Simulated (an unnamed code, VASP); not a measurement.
# Two plane-wave programs on C

```
C
1.0
     0.00000    1.79667    1.70397
     1.79667    0.00000    1.70397
     1.79667    1.79667    0.00000
C
2
Cartesian
  1.7967 1.7967 1.7040
  2.6950 2.6950 2.5560
```

Change from the starting cell: strain +e along x and -e along y +0.0000, strain +e along z and -e/2 along x and y -0.0350.

Alike in both runs: task single point; functional LDA; k mesh 12 × 12 × 12; occupations gaussian, width 0.05 eV; no spin polarisation.

|  | VASP | unnamed code |
| --- | --- | --- |
| version | VASP 6.6.1 | unnamed code |
| potentials or method | VASP PAW LDA potentials, release 64 (C), cutoff 520 eV | scalar-relativistic, plane waves, PAW |
| valence electrons in the cell | 8 | 8 |

The unnamed code gave:

- gap on the k mesh at the Fermi level (eV): 2.87
- least direct gap on the mesh (eV): 4.71
- pressure (GPa): 0.5
- traceless stress, the component that is largest in VASP (GPa): 31.93

Estimate VASP's values.

gap on the k mesh at the Fermi level (eV): 2.87; least direct gap on the mesh (eV): 4.71; pressure (GPa): 2.2; traceless stress, the component that is largest in VASP (GPa): 31.88.

LDA's correlation is that of Perdew and Zunger in VASP and of Perdew and Wang (1992) in the unnamed code.

Time and hardware:

|  | VASP | unnamed code |
| --- | --- | --- |
| wall time | not given | 1.1 s |
| run on | 1 core | 1 thread |
| processor | Intel Xeon 8259CL | Arm Neoverse V2 |
| launch command | `mpirun -np 1 vasp_std > vasp.out` | `dft run input.yaml --threads 1 --pin off --max-ram 2048MiB --backend cpu --events-out ev --progress --plain --runs-dir out` |

Each time is that of a single run on a host shared with other jobs, which can slow it. A run may also have computed things that aren't shown. The unnamed code was a development build.
